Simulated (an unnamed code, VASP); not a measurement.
**SrBrCl in VASP and in the unnamed code**

The input INCAR:

```
PREC = Accurate
ENCUT = 400
EDIFF = 1E-6
ISMEAR = 0
SIGMA = 0.05
LREAL = False
LASPH = True
NELM = 120
ALGO = Normal
ISIF = 2
LWAVE = False
LCHARG = True
LDIPOL = True
IDIPOL = 3
DIPOL = 0.5 0.5 0.396
GGA = PE
IVDW = 12
LELF = True
LVHAR = True
LVACPOTAV = True
NBANDS = 33
GGA_COMPAT = False
NELMDL = -8
```

File KPOINTS:

```
Automatic mesh
0
Gamma
  9 9 1
```

File POSCAR:

```
SrBrCl
1.0
    4.2396163994      0.0000000000      0.0000000000
   -2.1198081997      3.6716155041      0.0000000000
    0.0000000000      0.0000000000     24.4307857588
Sr Cl Br
2 2 2
Direct
    0.0000000000      0.0000000000      0.2599750270
    0.2222222222      0.4444444444      0.5316812852
    0.3333333333      0.6666666667      0.3260391605
    0.5555555556      1.1111111111      0.4656171517
    0.3333333333      0.6666666667      0.1841938300
    0.5555555556      1.1111111111      0.6074624822
```

Input for the unnamed code:

```yaml
crystal:
  lattice:
    - [4.2396163994, 0.0, 0.0]
    - [-2.1198081997, 3.6716155041, 0.0]
    - [0.0, 0.0, 24.4307857588]
  atoms:
    - { symbol: Sr, position: [0.0, 0.0, 0.259975027] }
    - { symbol: Cl, position: [0.3333333333, 0.6666666667, 0.3260391605] }
    - { symbol: Br, position: [0.3333333333, 0.6666666667, 0.18419383] }
    - { symbol: Sr, position: [0.2222222222, 0.4444444444, 0.5316812852] }
    - { symbol: Cl, position: [0.5555555556, 1.1111111111, 0.4656171517] }
    - { symbol: Br, position: [0.5555555556, 1.1111111111, 0.6074624822] }
basis:
  ecutwfc: 420
kpoints:
  mp_grid: { grid: [9, 9, 1] }
hamiltonian:
  xc: pbe
  dispersion: d3bj
scf:
  occupations: { method: gaussian, width: 0.05 }
output:
  forces: true
  eigenvalues: true
efield:
  axis: 3
  dipole_correction: true
  ramp_width: 0.04
```

Alike in both runs: task single point; functional PBE; dispersion D3(BJ); k mesh 9 × 9 × 1; occupations gaussian, width 0.05 eV; no spin polarisation.

```csv
,VASP,unnamed code
version,VASP 6.6.1,unnamed code
potentials or method,"VASP PAW PBE potentials, release 64 (Sr_sv, Cl, Br), cutoff 400 eV","scalar-relativistic, plane waves, PAW"
valence electrons in the cell,48,48
```

The unnamed code gave:

```
gap on the k mesh at the Fermi level (eV) : 4.52
least direct gap on the mesh (eV)         : 4.54
rms of the force components (eV/Å)        : 0.014
```

Task: Estimate VASP's values.

Result: gap on the k mesh at the Fermi level (eV): 4.53; least direct gap on the mesh (eV): 4.54; rms of the force components (eV/Å): 0.018.

Time and hardware:

|  | VASP | unnamed code |
| --- | --- | --- |
| wall time | not given | 31 s |
| run on | 1 core | 1 thread |
| processor | Intel Xeon 8259CL | Arm Neoverse V2 |
| launch command | `mpirun -np 1 vasp_std > vasp.out` | `dft run input.yaml --threads 1 --pin off --max-ram 3072MiB --backend cpu --events-out ev --progress --plain --runs-dir out` |

Each run was timed once on a host shared with other jobs, which can slow it. A time includes anything else that the run computed. The unnamed code was a development build.
